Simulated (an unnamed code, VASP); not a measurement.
## Two plane-wave programs on BeSeO4

```
CELL_PARAMETERS angstrom
4.85202 0.04258 -0.05675
-2.38766 4.22613 -0.06953
-0.09714 -0.18506 8.12623
ATOMIC_POSITIONS crystal
Be 0.62893 0.29453 0.07761
Be 0.37203 0.71184 0.57886
Se 0.70439 0.37280 0.45313
Se 0.29154 0.62412 0.95040
O 0.74213 0.25994 0.26419
O 0.31949 0.97140 0.00186
O 0.52318 0.56641 0.08285
O 0.91472 0.35264 0.95450
O 0.03571 0.68821 0.52293
O 0.42235 0.47358 0.44992
O 0.63866 0.08537 0.57868
O 0.40686 0.59914 0.76283
```

Change from the starting cell: cell x1, atoms moved at random (sigma 0.05 Å) and cell strained at random (1.5 %), then relaxed without symmetry.

Alike in both runs: functional PBE; k mesh 3 × 3 × 2; occupations gaussian, width 0.1 eV; no spin polarisation.

The unnamed code relaxed the structure, and its values are those at the end. VASP's run is a single point on that final structure, the one shown.

|  | VASP | unnamed code |
| --- | --- | --- |
| version | VASP 6.6.1 | unnamed code |
| potentials or method | VASP PAW PBE potentials, release 64 (Be, Se, O), cutoff 520 eV | scalar-relativistic, plane waves, PAW |
| valence electrons in the cell | 64 | 84 |

|  | VASP | unnamed code | unnamed code less VASP |
| --- | --- | --- | --- |
| gap on the k mesh at the Fermi level (eV) | 3.94 | 3.98 | +0.041 |
| least direct gap on the mesh (eV) | 4.01 | 4.05 | +0.041 |
| pressure (GPa) | 1.0 | -0.1 | -1.03 |
| rms of the force components (eV/Å) | 0.119 | 0.005 | -0.1136 |

One of these differences is far larger than is usual between the two programs; its cause wasn't traced. With one functional, cell and mesh, what is left measures potentials, basis and numerics. VASP's potentials hold 64 valence electrons a cell and the unnamed code's 84, so a difference there can come from the potentials and not from the codes.

The k mesh is coarse, so the values compare programs but aren't converged.

Cost of the runs:

|  | unnamed code | VASP |
| --- | --- | --- |
| wall time | 71 s | not given |
| run on | 4 threads | 1 core |
| processor | Arm Neoverse V2 | Intel Xeon 6975P-C (Granite Rapids) |
| launch command | `dft run input.yaml --threads 4 --pin off --max-ram 8192MiB --backend cpu --events-out ev --progress --plain --runs-dir out` | `mpirun -np 1 vasp_std > vasp.out` |

Each time is that of a single run on a shared host, so it is rough. The unnamed code's time covers its whole relaxation, of 20 steps. The unnamed code was a development build. These times show the scale of the cost.
